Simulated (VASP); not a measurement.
# W (R-3m) in VASP: further runs, part 2 of 2

VASP 6.6.1. Earlier steps stand in the parts before.

## Step 3: Single point, LDA

Contents of INCAR:

```
SYSTEM = W
PREC = Accurate
ENCUT = 520
EDIFF = 1E-6
ISMEAR = 0
SIGMA = 0.15
LREAL = .False.
LASPH = .True.
NELM = 100
ALGO = Fast
ISIF = 2
LWAVE = .False.
LCHARG = .True.
LELF = .True.
LVHAR = .True.
NBANDS = 13
```

Contents of KPOINTS:

```
Automatic mesh
0
Gamma
  20 20 20
  0 0 0
```

Contents of POSCAR:

```
W
1.0
   -1.5262103488      1.5994395929      1.5994395929
    1.5994395929     -1.5262103488      1.5994395929
    1.5994395929      1.5994395929     -1.5262103488
W
1
Direct
    0.0000000000      0.0000000000      0.0000000000
```

Potentials or basis: VASP PAW LDA potentials, release 64 (W_sv).

Launch:

```console
$ cat potpaw_LDA.64/W_sv/POTCAR > POTCAR
$ mpirun -np 1 vasp_std > vasp.out
```

OUTCAR:

```text
SYSTEM = W
   PREC = Accurate
   ENCUT = 520
   EDIFF = 1E-6
   ISMEAR = 0
   LREAL = .False.
   LASPH = .True.
   NELM = 100
   ISIF = 2

 ion  position               nearest neighbor table
   1  0.000  0.000  0.000-

  LATTYP: Found a trigonal (rhomboedric) cell.
 ALAT       =     2.7286868731
 COS(alpha) =    -0.3121191430

  Lattice vectors:

 A1 = (  -1.5262103488,   1.5994395929,   1.5994395929)
 A2 = (   1.5994395929,  -1.5262103488,   1.5994395929)
 A3 = (   1.5994395929,   1.5994395929,  -1.5262103488)

Analysis of symmetry for initial positions (statically):
=====================================================================
 Subroutine PRICEL returns:
 Original cell was already a primitive cell.

 Routine SETGRP: Setting up the symmetry group for a
 trigonal (rhombohedral) supercell.

 Subroutine GETGRP returns: Found 12 space group operations
 (whereof 12 operations were pure point group operations)
 out of a pool of 12 trial point group operations.

The static configuration has the point symmetry D_3d.

Analysis of symmetry for dynamics (positions and initial velocities):
=====================================================================
 Subroutine PRICEL returns:
 Original cell was already a primitive cell.

 Routine SETGRP: Setting up the symmetry group for a
 trigonal (rhombohedral) supercell.

 Subroutine GETGRP returns: Found 12 space group operations
 (whereof 12 operations were pure point group operations)
 out of a pool of 12 trial point group operations.

The dynamic configuration has the point symmetry D_3d.

 Subroutine INISYM returns: Found 12 space group operations
 (whereof 12 operations are pure point group operations),
 and found     1 'primitive' translations

----------------------------------------------------------------------------------------

                                     Primitive cell

  volume of cell :      16.3415

[... 108 lines left out ...]
  Fermi-wavevector in a.u.,A,eV,Ry     =   1.554846  2.938232 32.892699  2.417545
  Thomas-Fermi vector in A             =   2.658873
   LORBIT       =      0    0 simple, 1 ext, 2 COOP (PROOUT), +10 PAW based schemes
   GGA     = CA    functional components
   LHFCALC =     F    Hartree Fock is set to
   AEXX    =    0.0000 exact exchange contribution
   IVDW    =     0    specifies the selected vdW correction
   LEPSILON=     F    determine dielectric tensor
   LRPA    =     F    only Hartree local field effects (RPA)
 non-spin polarized calculation
 RMM-DIIS sequential band-by-band and
 Gauss-broadening in eV      SIGMA  =   0.15
  energy-cutoff  :      520.00
  volume of cell :       16.34
 maximum number of plane-waves:       456
   NGX = 11   NGY = 11   NGZ = 11

 number of electron      14.0000002 magnetization

 Free energy of the ion-electron system (eV)
  ---------------------------------------------------
  ext. energy  EPLUGINS =         0.00000000
  ---------------------------------------------------
  free energy    TOTEN  =       -14.03032100 eV

  energy without entropy =      -14.02467679  energy(sigma->0) =      -14.02749889

 E-fermi :  10.9200     XC(G=0): -13.6553

 val. band max:       10.9187659596   @ k =  -0.4500   0.4000   0.0000
 cond. band min:      10.9293176556   @ k =  -0.3500   0.3000   0.2500
 fundamental gap:      0.0105516960
 Fermi energy:        10.9199723772

 k-point     1 :       0.0000    0.0000    0.0000
  band No.  band energies     occupation
      1     -62.9112      2.00000
      2     -26.8727      2.00000
      3     -26.6960      2.00000
      4     -26.6960      2.00000
      5       1.5040      2.00000
      6       9.2046      2.00000
      7       9.2046      2.00000
      8      10.4263      2.00000
      9      13.1117      0.00000
     10      13.1117      0.00000
     11      25.0121      0.00000
     12      25.0121      0.00000
     13      26.2242      0.00000
[... 354 lines left out ...]
  band No.  band energies     occupation
      1     -62.8291      2.00000
      2     -27.6675      2.00000
      3     -26.9920      2.00000
      4     -26.7159      2.00000
      5       4.6131      2.00000
      6       7.8052      2.00000
      7       9.0653      2.00000
      8      12.9380      0.00000
      9      13.6297      0.00000
     10      14.1360      0.00000
     11      24.1870      0.00000
     12      24.7916      0.00000
     13      30.9694      0.00000

 [... further k-points ...]
[... 5 lines left out ...]
  --------------------------------------------------------------------------------------
  -------------------------------------------------------------------------------------
  Total       -1.5267136     -1.5267136     -1.5267136     -0.4990273     -0.4990273     -0.4990273
  in kB     -149.6847368   -149.6847368   -149.6847368    -48.9265121    -48.9265121    -48.9265121
  external PRESSURE =    -149.6847368 kB  Pullay stress =       0.0000000 kB

 VOLUME and BASIS-vectors are now :
 -----------------------------------------------------------------------------
  energy-cutoff  :      520.00
  volume of cell :       16.34
      direct lattice vectors                 reciprocal lattice vectors
    -1.526210349  1.599439593  1.599439593    -0.014006649  0.305926811  0.305926811
     1.599439593 -1.526210349  1.599439593     0.305926811 -0.014006649  0.305926811
     1.599439593  1.599439593 -1.526210349     0.305926811  0.305926811 -0.014006649

 POSITION                                       TOTAL-FORCE (eV/Angst)
 -----------------------------------------------------------------------------------
      0.00000      0.00000      0.00000        -0.000000     -0.000000      0.000000
 -----------------------------------------------------------------------------------
    total drift:                                0.000000     -0.000000      0.000000

  FREE ENERGIE OF THE ION-ELECTRON SYSTEM (eV)
  ---------------------------------------------------
  free  energy   TOTEN  =       -14.0303209965 eV

  energy  without entropy=      -14.0246767908  energy(sigma->0) =      -14.02749889
```

OSZICAR:

```text
N       E                     dE             d eps       ncg     rms          rms(c)
DAV:   1     0.850714459749E+02    0.85071E+02   -0.75009E+03 20420   0.122E+03
DAV:   2    -0.130295432123E+02   -0.98101E+02   -0.94244E+02 22831   0.317E+02
DAV:   3    -0.147315503721E+02   -0.17020E+01   -0.16967E+01 22241   0.405E+01
DAV:   4    -0.147386416351E+02   -0.70913E-02   -0.70911E-02 22336   0.290E+00
DAV:   5    -0.147387031604E+02   -0.61525E-04   -0.61525E-04 22726   0.254E-01    0.200E+01
RMM:   6    -0.141752892954E+02    0.56341E+00   -0.44229E-01 22113   0.590E+00    0.804E+00
RMM:   7    -0.140348351093E+02    0.14045E+00   -0.29092E-01 22248   0.473E+00    0.843E-01
RMM:   8    -0.140305373584E+02    0.42978E-02   -0.11231E-02 25023   0.116E+00    0.225E-01
RMM:   9    -0.140303208429E+02    0.21652E-03   -0.17017E-03 24343   0.482E-01    0.224E-02
RMM:  10    -0.140303224339E+02   -0.15909E-05   -0.23170E-04 26048   0.187E-01    0.937E-03
RMM:  11    -0.140303202710E+02    0.21629E-05   -0.32964E-05 25722   0.696E-02    0.476E-03
RMM:  12    -0.140303209965E+02   -0.72549E-06   -0.83704E-06 22431   0.333E-02
   1 F= -.14030321E+02 E0= -.14027499E+02  d E =-.564421E-02
```

Run time: 66 s. Hardware: 1 thread of AMD EPYC 9R45 (Zen 5), shared host; peak memory 0.22 GiB.

What came out:

| Quantity | Value |
| --- | --- |
| Free energy | -14.0303 eV |
| Pressure | -15.0 GPa |
| Band gap on the k mesh | zero (bands 7 and 8 overlap by 4.80 eV) |

Caveat: the cell stands under tension; spin-orbit coupling is left out, which moves the levels of the heavy elements.

## Step 4: Single point, LDA

Contents of INCAR:

```
PREC     = Accurate       # precision mode
ENCUT    = 520            # plane-wave cutoff, eV
EDIFF    = 1E-7           # SCF threshold, eV
ISMEAR   = 0              # smearing method
SIGMA    = 0.15           # smearing width, eV
LREAL    = F              # projectors in reciprocal space
LASPH    = T              # aspherical terms in the spheres
NELM     = 60             # most SCF steps
ALGO     = Fast           # electronic algorithm
ISIF     = 2              # what is computed and relaxed
LWAVE    = F              # write WAVECAR
LCHARG   = T              # write CHGCAR
LELF     = T              # ELF
LVHAR    = T            
NBANDS   = 13             # bands
```

Contents of KPOINTS:

```
regular mesh
0
Gamma
  20 20 20
```

Contents of POSCAR:

```
W
1.0
   -1.6726688371      1.5994395929      1.5994395929
    1.5994395929     -1.6726688371      1.5994395929
    1.5994395929      1.5994395929     -1.6726688371
W
1
Direct
    0.0000000000      0.0000000000      0.0000000000
```

Launch:

```console
$ cat potpaw_LDA.64/W_sv/POTCAR > POTCAR
$ mpirun -np 1 vasp_std > vasp.out
```

It took 1.8 min on 1 thread of AMD EPYC 9R45 (Zen 5), shared host; peak memory 0.23 GiB.

It converged, with:

* Free energy: -14.0206 eV
* Pressure: -14.7 GPa
* Band gap on the k mesh: zero (bands 7 and 8 overlap by 5.44 eV)

Stress tensor (GPa, compression positive):
```
-14.68   6.97   6.97
  6.97 -14.68   6.97
  6.97   6.97 -14.68
```

Levels at points of the mesh, in eV from the Fermi level:
```csv
k point,band 3,band 4,band 5,band 6,band 7,band 8,band 9,band 10,band 11,band 12
"(0.00, 0.00, 0.00)",-37.75,-37.51,-9.41,-2.04,-0.98,-0.98,2.24,2.24,13.66,14.91
"(0.50, 0.00, 0.00)",-38.12,-37.73,-6.05,-3.37,1.10,1.68,2.46,5.96,11.14,11.44
"(0.50, 0.50, 0.00)",-38.03,-37.57,-6.15,-3.67,0.33,2.36,3.26,5.52,9.90,11.64
"(0.50, 0.50, 0.50)",-38.42,-38.42,-5.66,-5.66,4.39,4.39,5.79,7.85,7.85,8.66
```

Caveat: the cell stands under tension; spin-orbit coupling is left out, which moves the levels of the heavy elements.

## Step 5: Overview

```csv
cell,further INCAR settings,gap on the mesh (eV),pressure (GPa)
"a = 2.749 Å, angles 108.8°, 1 atom",ALGO = Fast; EDIFF = 1e-06; NBANDS = 13,none,-16.0
"a = 2.729 Å, angles 108.2°, 1 atom",ALGO = Fast; EDIFF = 1e-06; NBANDS = 13,none,-15.0
"a = 2.813 Å, angles 110.7°, 1 atom",ALGO = Fast; EDIFF = 1e-07; NBANDS = 13,none,-14.7
```

Alike in all rows: task single point; level LDA; potentials or basis VASP PAW LDA potentials, release 64 (W_sv); no spin polarisation; k mesh 20 × 20 × 20; cutoff (eV) 520; smearing gaussian 0.15 eV.

Caveats: the cell stands under tension; spin-orbit coupling is left out, which moves the levels of the heavy elements.

Total energies depend on the potentials used, so only differences within one code and one set of settings carry meaning.

The gap in the log of VASP goes by the Fermi energy; the results here count the filled bands.